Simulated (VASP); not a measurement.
# SbPt (P6_3/mmc) in VASP: a series of runs

SbPt is run at these levels: LDA; tasks: single point.

All numbers are computed with VASP 6.6.1; they aren't measurements. Logs are shortened: lines on timing, memory, paths and dates and some standing lists are left out, and cuts for length are marked.

## (1) The cell of the first run

The structure is hexagonal, space group P6_3/mmc (No. 194). Conventional cell: a = 4.118 Å, b = 4.118 Å, c = 5.503 Å, α = 90.00°, β = 90.00°, γ = 120.00°. Within 3.7 Å of Sb (site symmetry -6m2) lie 6 Pt at 2.75 Å and 6 Sb at 3.64 Å. Within 3.6 Å of Pt (site symmetry -3m) lie 6 Sb at 2.75 Å and 2 Pt at 2.75 Å.

## (2) Single point, LDA

Contents of INCAR:

```
PREC = Accurate ; ENCUT = 520
EDIFF = 1E-6 ; ISMEAR = 0
SIGMA = 0.05 ; LREAL = F
LASPH = T ; NELM = 100
ALGO = Normal ; ISIF = 2
LWAVE = F ; LCHARG = T
LELF = T ; LVHAR = T
NBANDS = 23
```

Contents of KPOINTS:

```
regular mesh
0
Gamma
  6 6 4
```

Contents of POSCAR:

```
SbPt
1.0
    4.1184552569      0.0000000000      0.0000000000
   -2.0592276285      3.5666868769      0.0000000000
    0.0000000000      0.0000000000      5.5027147933
Sb Pt
2 2
Direct
    0.3333333333      0.6666666667      0.2500000000
    0.6666666667      0.3333333333      0.7500000000
    0.0000000000      0.0000000000      0.0000000000
    0.0000000000      0.0000000000      0.5000000000
```

Potentials or basis: VASP PAW LDA potentials, release 64 (Sb, Pt).

Run with:

```sh
> cat potpaw_LDA.64/Sb/POTCAR potpaw_LDA.64/Pt/POTCAR > POTCAR
> mpirun -np 1 vasp_std > vasp.out
```

OUTCAR:

```text
PREC = Accurate
   ENCUT = 520
   EDIFF = 1E-6
   ISMEAR = 0
   LREAL = F
   LASPH = T
   NELM = 100
   ISIF = 2

 ion  position               nearest neighbor table
   1  0.333  0.667  0.250-   3 2.75   4 2.75   3 2.75   4 2.75   3 2.75   4 2.75   2 3.64   2 3.64
                             2 3.64   2 3.64   2 3.64   2 3.64
   2  0.667  0.333  0.750-   3 2.75   4 2.75   3 2.75   4 2.75   3 2.75   4 2.75   1 3.64   1 3.64
                             1 3.64   1 3.64   1 3.64   1 3.64
   3  0.000  0.000  0.000-   1 2.75   2 2.75   2 2.75   1 2.75   2 2.75   1 2.75   4 2.75   4 2.75

   4  0.000  0.000  0.500-   1 2.75   2 2.75   2 2.75   1 2.75   2 2.75   1 2.75   3 2.75   3 2.75

  LATTYP: Found a hexagonal cell.
 ALAT       =     4.1184552569
 C/A-ratio  =     1.3361113452

  Lattice vectors:

 A1 = (   4.1184552569,   0.0000000000,   0.0000000000)
 A2 = (  -2.0592276285,   3.5666868769,   0.0000000000)
 A3 = (   0.0000000000,   0.0000000000,   5.5027147933)

Analysis of symmetry for initial positions (statically):
=====================================================================
 Subroutine PRICEL returns:
 Original cell was already a primitive cell.

 Routine SETGRP: Setting up the symmetry group for a
 hexagonal supercell.

 Subroutine GETGRP returns: Found 24 space group operations
 (whereof 12 operations were pure point group operations)
 out of a pool of 24 trial point group operations.

The static configuration has the point symmetry D_3d.
 The point group associated with its full space group is D_6h.

Analysis of symmetry for dynamics (positions and initial velocities):
=====================================================================
 Subroutine PRICEL returns:
 Original cell was already a primitive cell.

 Routine SETGRP: Setting up the symmetry group for a
 hexagonal supercell.

 Subroutine GETGRP returns: Found 24 space group operations
 (whereof 12 operations were pure point group operations)
 out of a pool of 24 trial point group operations.

The dynamic configuration has the point symmetry D_3d.
 The point group associated with its full space group is D_6h.

 Subroutine INISYM returns: Found 24 space group operations
 (whereof 12 operations are pure point group operations),
 and found     1 'primitive' translations

----------------------------------------------------------------------------------------

                                     Primitive cell

  volume of cell :      80.8307

  direct lattice vectors                    reciprocal lattice vectors
     4.118455257  0.000000000  0.000000000     0.242809485  0.140186122  0.000000000
    -2.059227628  3.566686877  0.000000000     0.000000000  0.280372243  0.000000000
     0.000000000  0.000000000  5.502714793     0.000000000  0.000000000  0.181728481

  length of vectors
     4.118455257  4.118455257  5.502714793     0.280372243  0.280372243  0.181728481

  position of ions in fractional coordinates (direct lattice)
     0.333333333  0.666666667  0.250000000
     0.666666667  0.333333333  0.750000000
     0.000000000  0.000000000  0.000000000
     0.000000000  0.000000000  0.500000000

  ion indices of the primitive-cell ions
   primitive index   ion index
                 1           1
                 2           2
                 3           3
                 4           4

----------------------------------------------------------------------------------------

 KPOINTS: regular mesh

Automatic generation of k-mesh.
 Grid dimensions read from file:
 generate k-points for:    6    6    4

 Generating k-lattice:

  Cartesian coordinates                     Fractional coordinates (reciprocal lattice)
     0.040468248  0.023364354  0.000000000     0.166666667  0.000000000  0.000000000
     0.000000000  0.046728707  0.000000000     0.000000000  0.166666667  0.000000000
     0.000000000  0.000000000  0.045432120     0.000000000  0.000000000  0.250000000

  Length of vectors
     0.046728707  0.046728707  0.045432120

  Shift w.r.t. Gamma in fractional coordinates (k-lattice)
     0.000000000  0.000000000  0.000000000

 Subroutine IBZKPT returns following result:
 ===========================================

 Found     21 irreducible k-points:

 Following reciprocal coordinates:
            Coordinates               Weight
  0.000000  0.000000  0.000000      1.000000
  0.166667  0.000000  0.000000      6.000000
  0.333333 -0.000000  0.000000      6.000000
  0.500000 -0.000000  0.000000      3.000000
  0.166667  0.166667  0.000000      6.000000
  0.333333  0.166667  0.000000     12.000000
[... 13 lines left out ...]
  0.333333  0.166667  0.500000     12.000000
  0.333333  0.333333  0.500000      2.000000
   k-points           NKPTS =     21   k-points in BZ     NKDIM =     21   number of bands    NBANDS=     23
   number of dos      NEDOS =    301   number of ions     NIONS =      4
   total plane-waves  NPLWV =  43008
   dimension x,y,z NGX =    32 NGY =   32 NGZ =   42
   dimension x,y,z NGXF=    64 NGYF=   64 NGZF=   84
   ions per type =               2   2
   NGX,Y,Z   is equivalent  to a cutoff of  12.92, 12.92, 12.69 a.u.
   NGXF,Y,Z  is equivalent  to a cutoff of  25.83, 25.83, 25.38 a.u.
 SYSTEM =  unknown system
   PREC   = accura    normal or accurate (medium, high low for compatibility)
   ISTART =      0    job   : 0-new  1-cont  2-samecut
   ICHARG =      2    charge: 1-file 2-atom 10-const
   ISPIN  =      1    spin polarized calculation?
   LNONCOLLINEAR =      F non collinear calculations
   LSORBIT =      F    spin-orbit coupling
   LASPH  =      T    aspherical Exc in radial PAW
   ENCUT  =  520.0 eV  38.22 Ry    6.18 a.u.   7.66  7.66 10.23*2*pi/ulx,y,z
   NELM   =    100;   NELMIN=  2; NELMDL= -5     # of ELM steps
   EDIFF  = 0.1E-05   stopping-criterion for ELM
   LREAL  =      F    real-space projection
   EDIFFG = 0.1E-04   stopping-criterion for IOM
   NSW    =      0    number of steps for IOM
   IBRION =     -1    ionic relax: 0-MD 1-quasi-New 2-CG
   NFREE  =      0    steps in history (QN), initial steepest desc. (CG)
   ISIF   =      2    stress and relaxation
   ISYM   =      2    0-nonsym 1-usesym 2-fastsym
   POTIM  = 0.5000    time-step for ionic-motion
   TEBEG  =    0.0;   TEEND  =   0.0 temperature during run
   PSTRESS=    0.0 pullay stress
   NELECT =      30.0000    total number of electrons
   NUPDOWN=      -1.0000    fix difference up-down
   EMIN   =  10.00;   EMAX   =-10.00  energy-range for DOS
   EFERMI =   0.00;   METHOD = LEGACY
   ISMEAR =     0;   SIGMA  =   0.05  broadening in eV -4-tet -1-fermi 0-gaus
   EFERMI_NEDOS =   21; number of points for ismear=-14 and -15
   IALGO  =     38    algorithm
   IMIX   =      4    mixing-type and parameters
     AMIX     =   0.40;   BMIX     =  1.00
     AMIX_MAG =   1.60;   BMIX_MAG =  1.00
  volume/ion in A,a.u.               =      20.21       136.37
  Fermi-wavevector in a.u.,A,eV,Ry     =   1.176494  2.223252 18.832350  1.384139
  Thomas-Fermi vector in A             =   2.312857
   LORBIT       =      0    0 simple, 1 ext, 2 COOP (PROOUT), +10 PAW based schemes
   GGA     = CA    functional components
   LHFCALC =     F    Hartree Fock is set to
   AEXX    =    0.0000 exact exchange contribution
   IVDW    =     0    specifies the selected vdW correction
   LEPSILON=     F    determine dielectric tensor
   LRPA    =     F    only Hartree local field effects (RPA)
 non-spin polarized calculation
 Gauss-broadening in eV      SIGMA  =   0.05
  energy-cutoff  :      520.00
  volume of cell :       80.83
 maximum number of plane-waves:      2211
 NGX is ok and might be reduce to    32

 number of electron      30.0000000 magnetization

 Free energy of the ion-electron system (eV)
  ---------------------------------------------------
  ext. energy  EPLUGINS =         0.00000000
  ---------------------------------------------------
  free energy    TOTEN  =       -26.37122030 eV

  energy without entropy =      -26.36969835  energy(sigma->0) =      -26.37045933

 E-fermi :  10.1001     XC(G=0): -11.6583

 val. band max:       10.0649421243   @ k =   0.3333  -0.0000   0.2500
 cond. band min:      10.2866221812   @ k =   0.3333  -0.0000   0.0000
 fundamental gap:      0.2216800569
 Fermi energy:        10.1001034606

 k-point     1 :       0.0000    0.0000    0.0000
  band No.  band energies     occupation
      1      -2.8847      2.00000
      2       0.9940      2.00000
      3       3.0278      2.00000
      4       4.0700      2.00000
      5       4.0700      2.00000
      6       4.2148      2.00000
[... 15 lines left out ...]
     22      15.3920      0.00000
     23      18.0529      0.00000

 k-point     2 :       0.1667    0.0000    0.0000
  band No.  band energies     occupation
      1      -2.5445      2.00000
      2       0.6854      2.00000
      3       3.4346      2.00000
      4       4.1166      2.00000
      5       4.1475      2.00000
      6       4.6042      2.00000
[... 15 lines left out ...]
     22      16.7545      0.00000
     23      16.7614      0.00000

 k-point     3 :       0.3333   -0.0000    0.0000
  band No.  band energies     occupation
      1      -1.6059      2.00000
      2       0.1689      2.00000
      3       3.3392      2.00000
      4       4.2018      2.00000
      5       4.4625      2.00000
      6       4.6700      2.00000
[... 15 lines left out ...]
     22      15.6364      0.00000
     23      17.6873      0.00000
[... 417 lines left out ...]
 k-point    20 :       0.3333    0.1667    0.5000
  band No.  band energies     occupation
      1      -0.3476      2.00000
      2      -0.3476      2.00000
      3       3.5695      2.00000
      4       3.5695      2.00000
      5       4.8425      2.00000
      6       4.8425      2.00000
[... 15 lines left out ...]
     22      17.4377      0.00000
     23      18.3797      0.00000

 k-point    21 :       0.3333    0.3333    0.5000
  band No.  band energies     occupation
      1      -0.1569      2.00000
      2      -0.1569      2.00000
      3       4.0882      2.00000
      4       4.0882      2.00000
      5       4.1888      2.00000
      6       4.1888      2.00000
[... 15 lines left out ...]
     22      16.2639      0.00000
     23      18.7486      0.00000

------------------------ aborting loop because EDIFF is reached ----------------------------------------

  FORCE on cell =-STRESS in cart. coord.  units (eV):
  Direction    XX          YY          ZZ          XY          YZ          ZX
  --------------------------------------------------------------------------------------
  -------------------------------------------------------------------------------------
  Total       -0.0524445     -0.0524445     -0.0151792      0.0000000      0.0000000     -0.0000000
  in kB       -1.0395231     -1.0395231     -0.3008727      0.0000000      0.0000000     -0.0000000
  external PRESSURE =      -0.7933063 kB  Pullay stress =       0.0000000 kB

 VOLUME and BASIS-vectors are now :
 -----------------------------------------------------------------------------
  energy-cutoff  :      520.00
  volume of cell :       80.83
      direct lattice vectors                 reciprocal lattice vectors
     4.118455257  0.000000000  0.000000000     0.242809485  0.140186122  0.000000000
    -2.059227628  3.566686877  0.000000000     0.000000000  0.280372243  0.000000000
     0.000000000  0.000000000  5.502714793     0.000000000  0.000000000  0.181728481

 POSITION                                       TOTAL-FORCE (eV/Angst)
 -----------------------------------------------------------------------------------
     -0.00000      2.37779      1.37568        -0.000000      0.000000      0.000000
      2.05923      1.18890      4.12704         0.000000     -0.000000      0.000000
      0.00000      0.00000      0.00000         0.000000      0.000000      0.000000
      0.00000      0.00000      2.75136        -0.000000      0.000000      0.000000
 -----------------------------------------------------------------------------------
    total drift:                               -0.000000      0.000000     -0.000000

  FREE ENERGIE OF THE ION-ELECTRON SYSTEM (eV)
  ---------------------------------------------------
  free  energy   TOTEN  =       -26.3712203010 eV

  energy  without entropy=      -26.3696983507  energy(sigma->0) =      -26.37045933
```

Run time: 19 s. Hardware: 1 thread of AMD EPYC 9R45 (Zen 5), shared host; peak memory 0.15 GiB.

What came out:

```
Free energy            : -26.3712 eV
Pressure               : -0.1 GPa
Band gap on the k mesh : zero (bands 15 and 16 overlap by 4.13 eV)
```

Caveat: spin-orbit coupling is left out, which moves the levels of the heavy elements.

## (3) Single point, LDA (19.35 Å³/atom)

This run uses another cell than the first one, of 19.35 Å³/atom.

Contents of INCAR:

```
SYSTEM = SbPt
PREC = Accurate
ENCUT = 520
EDIFF = 1E-7
ISMEAR = 0
SIGMA = 0.05
LREAL = .FALSE.
LASPH = .TRUE.
NELM = 80
ALGO = Normal
ISIF = 2
LWAVE = .FALSE.
LCHARG = .TRUE.
LELF = .TRUE.
LVHAR = .TRUE.
NBANDS = 23
```

Contents of KPOINTS:

```
regular mesh
0
G
  6 6 4
  0 0 0
```

Contents of POSCAR:

```
SbPt
1.0
    4.0535586702      0.0000000000      0.0000000000
   -2.0267793351      3.5104847841      0.0000000000
    0.0000000000      0.0000000000      5.4396662661
Sb Pt
2 2
Direct
    0.3333333333      0.6666666667      0.2500000000
    0.6666666667      0.3333333333      0.7500000000
    0.0000000000      0.0000000000      0.0000000000
    0.0000000000      0.0000000000      0.5000000000
```

Potentials or basis: VASP PAW LDA potentials, release 64 (Sb, Pt).

Run with:

```sh
> cat potpaw_LDA.64/Sb/POTCAR potpaw_LDA.64/Pt/POTCAR > POTCAR
> mpirun -np 1 vasp_std > vasp.out
```

It took 41 s on 1 thread of Oxide Virtual Turin-like, shared host; peak memory 0.14 GiB.

Results (log left out):

```
Free energy            : -26.2950 eV
Pressure               : 7.4 GPa
Band gap on the k mesh : zero (bands 15 and 16 overlap by 4.37 eV)
```

Stress tensor (GPa, compression positive):
```
7.40 0.00 0.00
0.00 7.40 0.00
0.00 0.00 7.53
```

Levels at points of the mesh, in eV from the Fermi level:
```csv
k point,band 12,band 13,band 14,band 15,band 16,band 17,band 18,band 19
"(0.00, 0.00, 0.00)",-2.46,-0.17,-0.17,0.65,2.26,2.33,3.77,3.77
"(0.50, 0.00, 0.00)",-3.18,-2.97,-2.64,-2.43,-0.55,1.86,4.24,4.29
"(0.00, 0.00, 0.50)",-4.00,-1.28,-1.28,2.39,2.39,2.39,2.39,5.13
"(0.50, 0.00, 0.50)",-3.54,-3.38,-3.38,0.27,0.27,1.86,1.86,3.85
```

Caveat: the cell stands under pressure; spin-orbit coupling is left out, which moves the levels of the heavy elements.

## (4) Single point, LDA (19.75 Å³/atom)

This run uses another cell than the first one, of 19.75 Å³/atom.

Contents of INCAR:

```
ALGO = Normal
EDIFF = 1E-6
ENCUT = 520
GGA = CA
ISIF = 2
ISMEAR = 0
LASPH = True
LCHARG = True
LELF = True
LREAL = False
LVHAR = True
LWAVE = False
NBANDS = 23
NELM = 60
PREC = Accurate
SIGMA = 0.05
```

Contents of KPOINTS:

```
k-points
0
Gamma
  6 6 4
```

Contents of POSCAR:

```
SbPt
1.0
    4.0846055490      0.0000000000      0.0000000000
   -2.0423027745      3.5373721698      0.0000000000
    0.0000000000      0.0000000000      5.4688974390
Sb Pt
2 2
Direct
    0.3333333333      0.6666666667      0.2500000000
    0.6666666667      0.3333333333      0.7500000000
    0.0000000000      0.0000000000      0.0000000000
    0.0000000000      0.0000000000      0.5000000000
```

Run with:

```sh
> cat potpaw_LDA.64/Sb/POTCAR potpaw_LDA.64/Pt/POTCAR > POTCAR
> mpirun -np 1 vasp_std > vasp.out
```

Wall time 49 s (1 thread of Oxide Virtual Turin-like, shared host); peak memory 0.14 GiB.

The run converged. Its results:

| Property | Result |
| --- | --- |
| Free energy | -26.3510 eV |
| Pressure | 3.7 GPa |
| Band gap on the k mesh | zero (bands 15 and 16 overlap by 4.25 eV) |

Stress tensor (GPa, compression positive):
```
3.62 0.00 0.00
0.00 3.62 0.00
0.00 0.00 3.74
```

Levels at points of the mesh, in eV from the Fermi level:
| k point | band 12 | band 13 | band 14 | band 15 | band 16 | band 17 | band 18 | band 19 |
| --- | --- | --- | --- | --- | --- | --- | --- | --- |
| (0.00, 0.00, 0.00) | -2.33 | -0.12 | -0.12 | 0.68 | 2.27 | 2.39 | 3.72 | 3.72 |
| (0.50, 0.00, 0.00) | -3.05 | -2.84 | -2.51 | -2.31 | -0.57 | 1.87 | 4.27 | 4.30 |
| (0.00, 0.00, 0.50) | -3.83 | -1.25 | -1.25 | 2.38 | 2.38 | 2.38 | 2.38 | 5.20 |
| (0.50, 0.00, 0.50) | -3.39 | -3.24 | -3.24 | 0.32 | 0.32 | 1.82 | 1.82 | 3.86 |

Caveat: the cell stands under pressure; spin-orbit coupling is left out, which moves the levels of the heavy elements.

## (5) Single point, LDA

Contents of INCAR:

```
PREC = Accurate ; ENCUT = 520
EDIFF = 1E-6 ; ISMEAR = 0
SIGMA = 0.05 ; LREAL = F
LASPH = T ; NELM = 100
ALGO = Fast ; ISIF = 2
LWAVE = F ; LCHARG = T
LELF = T ; LVHAR = T
NBANDS = 23
```

Contents of KPOINTS:

```
regular mesh
0
Gamma
  6 6 4
```

Contents of POSCAR:

```
SbPt
1.0
    4.1184552569      0.0000000000      0.0000000000
   -2.0592276285      3.5666868769      0.0000000000
    0.0000000000      0.0000000000      5.5027147933
Sb Pt
2 2
Direct
    0.3333333333      0.6666666667      0.2500000000
    0.6666666667      0.3333333333      0.7500000000
    0.0000000000      0.0000000000      0.0000000000
    0.0000000000      0.0000000000      0.5000000000
```

Run with:

```sh
> cat potpaw_LDA.64/Sb/POTCAR potpaw_LDA.64/Pt/POTCAR > POTCAR
> mpirun -np 1 vasp_std > vasp.out
```

Wall time 66 s (1 thread of Oxide Virtual Turin-like, shared host); peak memory 0.15 GiB.

It converged, with:

- Free energy: -26.3712 eV
- Pressure: -0.1 GPa
- Band gap on the k mesh: zero (bands 15 and 16 overlap by 4.13 eV)

Stress tensor (GPa, compression positive):
```
-0.10  0.00  0.00
 0.00 -0.10  0.00
 0.00  0.00 -0.01
```

Levels at points of the mesh, in eV from the Fermi level:
```tsv
k point	band 13	band 14	band 15	band 16	band 17	band 18
(0.00, 0.00, 0.00)	-0.06	-0.06	0.71	2.28	2.45	3.66
(0.50, 0.00, 0.00)	-2.72	-2.37	-2.18	-0.60	1.87	4.30
(0.00, 0.00, 0.50)	-1.23	-1.23	2.37	2.37	2.37	2.37
(0.50, 0.00, 0.50)	-3.09	-3.09	0.38	0.38	1.78	1.78
```

Caveat: spin-orbit coupling is left out, which moves the levels of the heavy elements.

(Continued in part 2 of 2.)

The gap in the log of VASP goes by the Fermi energy; the results here count the filled bands.